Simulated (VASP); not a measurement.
# Li15Nb16AlO48 (a cell with a defect) in VASP: notebook, part 2 of 2

VASP 6.6.1. The steps go on from the part before.

## (3) Single point, PBE

Contents of INCAR:

```
ALGO = Normal
EDIFF = 1E-6
ENCUT = 650
GGA = PE
GGA_COMPAT = F
ISIF = 2
ISMEAR = 0
LASPH = T
LCHARG = F
LREAL = Auto
LWAVE = F
NBANDS = 318
NELECT = 542.0
NELM = 120
PREC = Accurate
SIGMA = 0.01
```

Contents of KPOINTS:

```
k-points
0
Gamma
  1 1 1
```

Contents of POSCAR:

```
Li15Nb16AlO48
1.0
    5.1899002718      2.9963903190      9.3444465000
   -5.1899002718      2.9963903190      9.3444465000
    0.0000000000     -5.9927806380      9.3444465000
Li Nb O Al
15 16 48 1
Direct
    0.3590603318      0.3586297687      0.3592693532
    0.1093172534      0.1088999876      0.1095075235
    0.3615768556      0.3593120171      0.8598338241
    0.1128480479      0.1112253434      0.6036677983
    0.3598439504      0.8591544414      0.3618065074
    0.1116547091      0.6031201870      0.1129013375
    0.3621870085      0.8643199092      0.8587954472
    0.1055569512      0.6129669129      0.6089285838
    0.8597078679      0.3612734012      0.3598905633
    0.6035397345      0.1122810479      0.1119368924
    0.8586365403      0.3617479966      0.8648665593
    0.6089060158      0.1050640916      0.6136735574
    0.8647693337      0.8582853899      0.3625223061
    0.6134675276      0.6083134937      0.1058400192
    0.8553309453      0.8549625678      0.8554817425
    0.4973584656      0.4968899384      0.4975195009
    0.2490210942      0.2486636761      0.2490754583
    0.5040104967      0.4958030507      0.9990953216
    0.2463705547      0.2500724022      0.7493822473
    0.4962064709      0.9986069459      0.5040995494
    0.2505665388      0.7488548741      0.2464767787
    0.4955576022      0.9999604343      0.9993465393
    0.2412864192      0.7514833526      0.7570591509
    0.9991018396      0.5035368624      0.4962690499
    0.7492680379      0.2459426257      0.2506438297
    0.9991834082      0.4951401687      1.0005381450
    0.7569777539      0.2408933931      0.7520253260
    1.0004002864      0.9988383058      0.4956399314
    0.7518327084      0.7565065120      0.2415368990
    1.0002074528      0.9997654481      1.0004375232
    0.7496591485      0.7491936704      0.7497277543
    0.1357724795      0.3239042333      0.4446639793
    0.3244077672      0.4440754625      0.1357544727
    0.4445362928      0.1351957932      0.3245170746
    0.1937352921      0.0709161433      0.3910084227
    0.3909121922      0.1933927073      0.0713609849
    0.0711902017      0.3905774558      0.1939442804
    0.1390548858      0.3184452551      0.9446462536
    0.3190706522      0.4460636308      0.6396739284
    0.4429136343      0.1418890214      0.8205067328
    0.1919946823      0.0706727878      0.8896068807
    0.3887012213      0.1926742000      0.5720218036
    0.0679293055      0.3884620581      0.6949297246
    0.1423057180      0.8199756199      0.4430948565
    0.3188356199      0.9441000224      0.1392450246
    0.4464521168      0.6390984184      0.3192403587
    0.1931002798      0.5715212020      0.3888204492
    0.3888738202      0.6943674568      0.0680750301
    0.0710936324      0.8891405814      0.1920969799
    0.1433609007      0.8191639424      0.9433333409
    0.3187693895      0.9450894234      0.6436122600
    0.4698627006      0.6300789335      0.8009111641
    0.1946751098      0.5700732876      0.8917842733
    0.4034015036      0.6902575431      0.5757035877
    0.0722893172      0.8856586903      0.6942826713
    0.6395449987      0.3186445335      0.4466299068
    0.8203190537      0.4425761173      0.1424505420
    0.9444969889      0.1387348657      0.3189333049
    0.6948023937      0.0675098631      0.3890024358
    0.8894905910      0.1916280502      0.0711808074
    0.5718808928      0.3882482333      0.1932863840
    0.6434941852      0.3183130616      0.9456781732
    0.8008781083      0.4693675799      0.6307203742
    0.9432014460      0.1428663833      0.8197542678
    0.6941152663      0.0719501906      0.8861452907
    0.8915996695      0.1943112127      0.5706048941
    0.5755573284      0.4029790252      0.6909078995
    0.6304858881      0.8003210861      0.4700280427
    0.8195993504      0.9427415967      0.1435762678
    0.9456303326      0.6429737201      0.3188521348
    0.6907778290      0.5750761277      0.4035764629
    0.8859074900      0.6937629904      0.0725136716
    0.5704680108      0.8912287732      0.1948633437
    0.6396003335      0.8221011483      0.9448348617
    0.8225233807      0.9442991167      0.6396949253
    0.9446123125      0.6392634317      0.8226678473
    0.6959964194      0.5702871886      0.8920383212
    0.8919723573      0.6956409610      0.5707926581
    0.5707150354      0.8915199931      0.6961409482
    0.6030684275      0.6024939517      0.6032582247
```

Potentials or basis: VASP PAW PBE potentials, release 64 (Li_sv, Nb_sv, O, Al).

On the command line:

```bash
cat potpaw_PBE.64/Li_sv/POTCAR potpaw_PBE.64/Nb_sv/POTCAR potpaw_PBE.64/O/POTCAR potpaw_PBE.64/Al/POTCAR > POTCAR
mpirun -np 1 vasp_gam > vasp.out
```

Run time: 41 min. Hardware: 1 thread of Intel Xeon 8259CL, shared host; peak memory 1.6 GiB.

It converged, with:

- Free energy: -655.1116 eV
- Largest force: 0.047 eV/Å

Forces on the atoms (eV/Å):
```
Li   0.001  0.001 -0.010
Li   0.000  0.000 -0.003
Li   0.004  0.000  0.001
Li  -0.003 -0.002 -0.004
Li  -0.006 -0.003  0.001
Li   0.002  0.004 -0.003
Li   0.000 -0.005 -0.005
Li  -0.002  0.001  0.000
Li   0.000  0.002  0.000
Li   0.001  0.000 -0.004
Li   0.005  0.007 -0.007
Li  -0.002  0.001 -0.003
Li  -0.007  0.005 -0.009
Li   0.000  0.003 -0.003
Li  -0.001  0.001  0.002
Nb  -0.002  0.000  0.047
Nb   0.001 -0.005  0.021
Nb  -0.007  0.001  0.030
Nb  -0.004 -0.001  0.040
Nb   0.018  0.001  0.031
Nb  -0.002  0.000  0.036
Nb  -0.005  0.005  0.037
Nb  -0.001  0.013  0.021
Nb  -0.002 -0.020  0.034
Nb  -0.002 -0.002  0.038
Nb  -0.003 -0.001  0.035
Nb  -0.004 -0.011  0.019
Nb   0.002  0.002  0.037
Nb   0.014  0.001  0.022
Nb   0.000  0.004  0.020
Nb  -0.003 -0.003  0.045
O   -0.005  0.006 -0.007
O    0.004  0.000 -0.004
O   -0.005 -0.001 -0.008
O   -0.003 -0.004 -0.006
O    0.007 -0.002 -0.009
O    0.001  0.008 -0.009
O   -0.004  0.006 -0.008
O    0.005 -0.011 -0.023
O   -0.001 -0.011 -0.012
O   -0.010 -0.003 -0.010
O    0.007 -0.003 -0.015
O    0.004  0.008 -0.005
O   -0.003  0.008 -0.017
O    0.007 -0.001 -0.009
O   -0.009  0.003 -0.021
O   -0.007 -0.006 -0.014
O    0.006 -0.005 -0.007
O    0.008  0.008 -0.007
O   -0.010  0.007  0.002
O    0.003 -0.006 -0.010
O    0.003 -0.028 -0.001
O   -0.008  0.001 -0.014
O   -0.010 -0.008  0.001
O    0.005  0.010 -0.012
O    0.008  0.006 -0.023
O    0.010  0.000 -0.015
O    0.000 -0.007 -0.008
O   -0.007 -0.003 -0.007
O    0.009 -0.010 -0.011
O   -0.001  0.011 -0.014
O    0.000  0.005 -0.007
O    0.018  0.018 -0.006
O   -0.001 -0.013  0.004
O   -0.008 -0.005 -0.015
O    0.002 -0.004 -0.012
O    0.009 -0.001 -0.003
O   -0.026  0.012  0.001
O    0.009  0.003 -0.001
O   -0.010  0.000 -0.011
O   -0.002  0.008 -0.003
O    0.009 -0.007 -0.011
O    0.002  0.005 -0.015
O    0.006  0.013 -0.019
O    0.008 -0.015 -0.018
O   -0.011 -0.001 -0.017
O   -0.007 -0.006 -0.008
O    0.011 -0.003 -0.013
O   -0.001  0.009 -0.009
Al  -0.006  0.010  0.001
```

Levels at points of the mesh, in eV from the Fermi level:
| k point | band 269 | band 270 | band 271 | band 272 | band 273 | band 274 |
| --- | --- | --- | --- | --- | --- | --- |
| (0.00, 0.00, 0.00) | -0.20 | -0.08 | -0.08 | 3.46 | 3.47 | 3.50 |

Caveat: the k points lie up to 0.73 Å⁻¹ apart; the cell carries a net charge on a neutralising background, which shifts energy and pressure; the cell is charged against a uniform background, so pressure and absolute levels hang on convention.
